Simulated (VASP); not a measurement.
A run of VASP 6.6.1 is set up as follows.

INCAR

```
SYSTEM = Mg2ZnO3
PREC     = Accurate       ! precision mode
ENCUT    = 600            ! plane-wave cutoff, eV
EDIFF    = 1E-6           ! SCF threshold, eV
ISMEAR   = 0              ! smearing method
SIGMA    = 0.01           ! smearing width, eV
LREAL    = .False.        ! projectors in reciprocal space
LASPH    = .True.         ! aspherical terms in the spheres
NELM     = 120            ! most SCF steps
ALGO     = Normal         ! electronic algorithm
ISIF     = 2              ! what is computed and relaxed
LWAVE    = .False.        ! write WAVECAR
LCHARG   = .False.        ! write CHGCAR
GGA      = PE             ! functional
NBANDS   = 26             ! bands
GGA_COMPAT= .False.
```

Contents of KPOINTS:

```
regular mesh
0
Gamma
  10 10 10
  0 0 0
```

File POSCAR:

```
Mg2ZnO3
1.0
   -1.5152661521      2.1380242859      4.5378060168
    1.5152661521     -2.1380242859      4.5378060168
    1.5152661521      2.1380242859     -4.5378060168
Mg Zn O
2 1 3
Direct
    0.1656095829      0.1656095829      0.0000000000
    0.8343904171      0.8343904171      0.0000000000
    0.5000000000      0.5000000000      0.0000000000
    0.0000000000      0.5000000000      0.5000000000
    0.6710743400      0.1710743400      0.5000000000
    0.3289256600      0.8289256600      0.5000000000
```

Potentials or basis: VASP PAW PBE potentials, release 64 (Mg, Zn, O).

The run is started by

```sh
$ cat potpaw_PBE.64/Mg/POTCAR potpaw_PBE.64/Zn/POTCAR potpaw_PBE.64/O/POTCAR > POTCAR
$ mpirun -np 1 vasp_std > vasp.out
```

Problem. Estimate the band gap on the k mesh.

Solution. 2.67 eV (least direct gap 3.29 eV).

Problem. Estimate the pressure.

Solution. -0.4 GPa.

Problem. Predict the largest force.

Solution. 0.057 eV/Å.

Forces in eV/Å, atoms in the order of the input:
```
Mg   0.000  0.000  0.002
Mg   0.000  0.000 -0.002
Zn   0.000  0.000  0.000
O    0.000  0.000  0.000
O    0.000  0.000  0.057
O    0.000  0.000 -0.057
```

A k mesh can miss the band edges.

Timing: the PBE single point behind this (6 atoms in its input) took 8.5 min (wall time) on one MPI rank of virtual AMD Turin. The host was shared with other jobs, which can slow a run.
